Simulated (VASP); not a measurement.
# Hf2Br (R-3m) in VASP: relaxation of cell and atoms with PBE

Aim: the relaxation of cell and atoms of Hf2Br with PBE.

Everything below comes from runs of VASP 6.6.1. Logs are shortened: lines on timing, memory, paths and dates and some standing lists are left out, and cuts for length are marked.

## 1. The cell of the first run

The structure is trigonal, space group R-3m (No. 166). The conventional cell has a = 5.643 Å, b = 5.643 Å, c = 8.143 Å, α = 90.00°, β = 90.00°, γ = 120.00°. Hf (site symmetry 3m) has 1 Br at 2.38 Å within 3.1 Å. Br (site symmetry -3m) has 2 Hf at 2.38 Å within 3.1 Å.

The cell was generated, and may not be a known phase.

## 2. Relaxation of cell and atoms, PBE

Contents of INCAR:

```
SYSTEM = Hf2Br
PREC = Accurate ; ENCUT = 500
EDIFF = 1E-7 ; ISMEAR = 0
SIGMA = 0.2 ; LREAL = .FALSE.
LASPH = .TRUE. ; NELM = 120
ALGO = Normal ; ISIF = 3
LWAVE = .FALSE. ; LCHARG = .FALSE.
GGA = PE ; IBRION = 2
NSW = 36 ; EDIFFG = -0.08
GGA_COMPAT = .FALSE. ; NELMIN = 4
```

Contents of KPOINTS:

```
regular mesh
0
G
  5 5 5
  0 0 0
```

Contents of POSCAR:

```
Hf2Br
1.0
    2.8216137600      1.6290594600      2.7143379700
   -2.8216137600      1.6290594600      2.7143379700
    0.0000000000     -3.2581189300      2.7143379700
Hf Br
2 1
Direct
    0.2077623900      0.2077623900      0.2077623900
    0.7922376100      0.7922376100      0.7922376100
    0.5000000000      0.5000000000      0.5000000000
```

Potentials or basis: VASP PAW PBE potentials, release 64 (Hf_pv, Br).

Started as:

```
$ cat potpaw_PBE.64/Hf_pv/POTCAR potpaw_PBE.64/Br/POTCAR > POTCAR
$ mpirun -np 1 vasp_std > vasp.out
```

OUTCAR:

```text
SYSTEM = Hf2Br
   PREC = Accurate
   ENCUT = 500
   EDIFF = 1E-7
   ISMEAR = 0
   LREAL = .FALSE.
   LASPH = .TRUE.
   NELM = 120
   ISIF = 3
   GGA = PE
   IBRION = 2
   NSW = 36
   EDIFFG = -0.08
   NELMIN = 4

 ion  position               nearest neighbor table
   1  0.208  0.208  0.208-   3 2.38   3 3.28   3 3.28   3 3.28   2 3.33   2 3.33   2 3.33   2 3.38
                             2 3.85   2 3.85   2 3.85
   2  0.792  0.792  0.792-   3 2.38   3 3.28   3 3.28   3 3.28   1 3.33   1 3.33   1 3.33   1 3.38
                             1 3.85   1 3.85   1 3.85
   3  0.500  0.500  0.500-   1 2.38   2 2.38   1 3.28   2 3.28   1 3.28   1 3.28   2 3.28   2 3.28

  LATTYP: Found a trigonal (rhomboedric) cell.
 ALAT       =     4.2406331544
 COS(alpha) =     0.1145506655

  Lattice vectors:

 A1 = (   2.8216137600,   1.6290594600,   2.7143379700)
 A2 = (  -2.8216137600,   1.6290594600,   2.7143379700)
 A3 = (   0.0000000000,  -3.2581189300,   2.7143379700)

Analysis of symmetry for initial positions (statically):
=====================================================================
 Subroutine PRICEL returns:
 Original cell was already a primitive cell.

 Routine SETGRP: Setting up the symmetry group for a
 trigonal (rhombohedral) supercell.

 Subroutine GETGRP returns: Found 12 space group operations
 (whereof 12 operations were pure point group operations)
 out of a pool of 12 trial point group operations.

The static configuration has the point symmetry D_3d.

Analysis of symmetry for dynamics (positions and initial velocities):
=====================================================================
 Subroutine PRICEL returns:
 Original cell was already a primitive cell.

 Routine SETGRP: Setting up the symmetry group for a
 trigonal (rhombohedral) supercell.

 Subroutine GETGRP returns: Found 12 space group operations
 (whereof 12 operations were pure point group operations)
 out of a pool of 12 trial point group operations.

The dynamic configuration has the point symmetry D_3d.

 Subroutine INISYM returns: Found 12 space group operations
 (whereof 12 operations are pure point group operations),
 and found     1 'primitive' translations

----------------------------------------------------------------------------------------

                                     Primitive cell

  volume of cell :      74.8600

  direct lattice vectors                    reciprocal lattice vectors
     2.821613760  1.629059460  2.714337970     0.177203559  0.102308522  0.122804653
    -2.821613760  1.629059460  2.714337970    -0.177203559  0.102308522  0.122804653
     0.000000000 -3.258118930  2.714337970     0.000000000 -0.204617045  0.122804653

  length of vectors
     4.240633154  4.240633154  4.240633158     0.238640143  0.238640143  0.238640143

  position of ions in fractional coordinates (direct lattice)
     0.207762390  0.207762390  0.207762390
     0.792237610  0.792237610  0.792237610
[... 63 lines left out ...]
 SYSTEM =  Hf2Br
   PREC   = accura    normal or accurate (medium, high low for compatibility)
   ISTART =      0    job   : 0-new  1-cont  2-samecut
   ICHARG =      2    charge: 1-file 2-atom 10-const
   ISPIN  =      1    spin polarized calculation?
   LNONCOLLINEAR =      F non collinear calculations
   LSORBIT =      F    spin-orbit coupling
   LASPH  =      T    aspherical Exc in radial PAW
   ENCUT  =  500.0 eV  36.75 Ry    6.06 a.u.   7.73  7.73  7.73*2*pi/ulx,y,z
   NELM   =    120;   NELMIN=  4; NELMDL= -5     # of ELM steps
   EDIFF  = 0.1E-06   stopping-criterion for ELM
   LREAL  =      F    real-space projection
   EDIFFG = -.8E-01   stopping-criterion for IOM
   NSW    =     36    number of steps for IOM
   IBRION =      2    ionic relax: 0-MD 1-quasi-New 2-CG
   NFREE  =      1    steps in history (QN), initial steepest desc. (CG)
   ISIF   =      3    stress and relaxation
   ISYM   =      2    0-nonsym 1-usesym 2-fastsym
   POTIM  = 0.5000    time-step for ionic-motion
   TEBEG  =    0.0;   TEEND  =   0.0 temperature during run
   PSTRESS=    0.0 pullay stress
   NELECT =      27.0000    total number of electrons
   NUPDOWN=      -1.0000    fix difference up-down
   EMIN   =  10.00;   EMAX   =-10.00  energy-range for DOS
   EFERMI =   0.00;   METHOD = LEGACY
   ISMEAR =     0;   SIGMA  =   0.20  broadening in eV -4-tet -1-fermi 0-gaus
   EFERMI_NEDOS =   21; number of points for ismear=-14 and -15
   IALGO  =     38    algorithm
   IMIX   =      4    mixing-type and parameters
     AMIX     =   0.40;   BMIX     =  1.00
     AMIX_MAG =   1.60;   BMIX_MAG =  1.00
  volume/ion in A,a.u.               =      24.95       168.39
  Fermi-wavevector in a.u.,A,eV,Ry     =   1.165323  2.202141 18.476398  1.357977
  Thomas-Fermi vector in A             =   2.301850
   LORBIT       =      0    0 simple, 1 ext, 2 COOP (PROOUT), +10 PAW based schemes
   GGA     = PE    functional components
   LHFCALC =     F    Hartree Fock is set to
   AEXX    =    0.0000 exact exchange contribution
   IVDW    =     0    specifies the selected vdW correction
   LEPSILON=     F    determine dielectric tensor
   LRPA    =     F    only Hartree local field effects (RPA)
 conjugate gradient relaxation of ions
 non-spin polarized calculation
 Gauss-broadening in eV      SIGMA  =   0.20
  energy-cutoff  :      500.00
  volume of cell :       74.86
 maximum number of plane-waves:      1929
   NGX = 15   NGY = 15   NGZ = 15

--------------------------------------- Ionic step        1  -------------------------------------------

 number of electron      27.0000003 magnetization

 Free energy of the ion-electron system (eV)
  ---------------------------------------------------
  ext. energy  EPLUGINS =         0.00000000
  ---------------------------------------------------
  free energy    TOTEN  =       -19.49190784 eV

  energy without entropy =      -19.43692720  energy(sigma->0) =      -19.46441752

 E-fermi :   4.8535     XC(G=0): -10.3631

 val. band max:        4.7760946933   @ k =   0.2000   0.0000   0.0000
 cond. band min:       4.8789427674   @ k =   0.2000   0.2000   0.0000
 fundamental gap:      0.1028480742
 Fermi energy:         4.8535246839

 k-point     1 :       0.0000    0.0000    0.0000
  band No.  band energies     occupation
      1     -26.8914      2.00000
      2     -26.7733      2.00000
      3     -26.6517      2.00000
      4     -26.6517      2.00000
      5     -26.4804      2.00000
      6     -26.4804      2.00000
[... 664 lines left out ...]
--------------------------------------- Ionic step        9  -------------------------------------------

 number of electron      27.0000002 magnetization

 Free energy of the ion-electron system (eV)
  ---------------------------------------------------
  ext. energy  EPLUGINS =         0.00000000
  ---------------------------------------------------
  free energy    TOTEN  =       -20.21964967 eV

  energy without entropy =      -20.17072540  energy(sigma->0) =      -20.19518754

 E-fermi :   5.5309     XC(G=0): -10.7850

 val. band max:        5.5177309677   @ k =   0.4000   0.4000   0.4000
 cond. band min:       5.5777892630   @ k =  -0.2000   0.2000   0.0000
 fundamental gap:      0.0600582953
 Fermi energy:         5.5309181581

 k-point     1 :       0.0000    0.0000    0.0000
  band No.  band energies     occupation
      1     -25.8256      2.00000
      2     -25.7676      2.00000
      3     -25.7676      2.00000
      4     -25.7244      2.00000
      5     -25.4265      2.00000
      6     -25.4265      2.00000
[... 399 lines left out ...]
  FREE ENERGIE OF THE ION-ELECTRON SYSTEM (eV)
  ---------------------------------------------------
  free  energy   TOTEN  =       -20.2196496722 eV

  energy  without entropy=      -20.1707254011  energy(sigma->0) =      -20.19518754

 reached required accuracy - stopping structural energy minimisation
```

CONTCAR:

```text
Hf2Br
   1.00000000000000
     2.6437097221859425    1.5263465160488907    2.8329955975258816
    -2.6437097221859425    1.5263465160488907    2.8329955975258816
     0.0000000000000000   -3.0526930418939164    2.8329955978046626
  Hf              Br
     2     1
Direct
     0.1938608927942256    0.1938608927942256    0.1938608927954230
     0.8061391072057743    0.8061391072057743    0.8061391072045770
     0.5000000000000000    0.5000000000000000    0.5000000000000000

  0.00000000E+00  0.00000000E+00  0.00000000E+00
  0.00000000E+00  0.00000000E+00  0.00000000E+00
  0.00000000E+00  0.00000000E+00  0.00000000E+00
```

It took 95 s on 1 thread of Intel Xeon (Emerald Rapids), shared host; peak memory 0.2 GiB.

What came out:

- Free energy: -20.2196 eV
- Relaxed volume: 22.86 Å³/atom
- Relaxed cell: a = 4.165 Å, b = 4.165 Å, c = 4.165 Å, α = 78.81°, β = 78.81°, γ = 78.81°
- Space group after relaxing (to 0.1 Å): R-3m (No. 166)
- Energy gained by relaxing: 242.6 meV/atom
- Ionic steps: 9
- Pressure after relaxing: -0.3 GPa
- Largest force after relaxing: 0.033 eV/Å
- Band gap on the k mesh: zero (an odd number of electrons rules out a gap without spin polarisation)

Forces on the atoms (eV/Å):
```
Hf   0.000  0.000 -0.033
Hf   0.000  0.000  0.033
Br   0.000  0.000  0.000
```

Stress tensor (GPa, compression positive):
```
-0.39  0.00  0.00
 0.00 -0.39  0.00
 0.00  0.00 -0.23
```

Step by step:
```tsv
step	energy change (eV)	largest force (eV/Å)	pressure (GPa)	volume (Å³)
1	0.0000	2.4916	-0.27	74.86
2	-0.4443	0.3153	-4.65	73.41
3	-0.6015	0.2499	-5.54	74.23
4	-0.6935	0.0662	2.45	66.02
5	-0.7142	0.0443	-0.32	68.29
6	-0.7246	0.1840	0.31	68.01
7	-0.7248	0.1645	0.22	68.05
8	-0.7268	0.1106	-0.02	68.28
9	-0.7277	0.0331	-0.33	68.59
```

Final structure:
```
Hf Br
1.0
     2.64371    1.52635    2.83300
    -2.64371    1.52635    2.83300
     0.00000   -3.05269    2.83300
Hf Br
2 1
Direct
  0.19386 0.19386 0.19386
  0.80614 0.80614 0.80614
  0.50000 0.50000 0.50000
```

Levels at points of the mesh, in eV from the Fermi level:
```
           k point  band 9  band 10  band 11  band 12  band 13  band 14  band 15  band 16  band 17
(0.00, 0.00, 0.00)   -6.53    -6.46    -4.08    -0.19     0.07     0.07     0.29     0.29     1.07
```

Caveat: spin-orbit coupling is left out, which moves the levels of the heavy elements; the relaxation stopped at a loose force limit of 0.08 eV/Å, so its end isn't a converged minimum.

The gap in the log of VASP goes by the Fermi energy; the results here count the filled bands.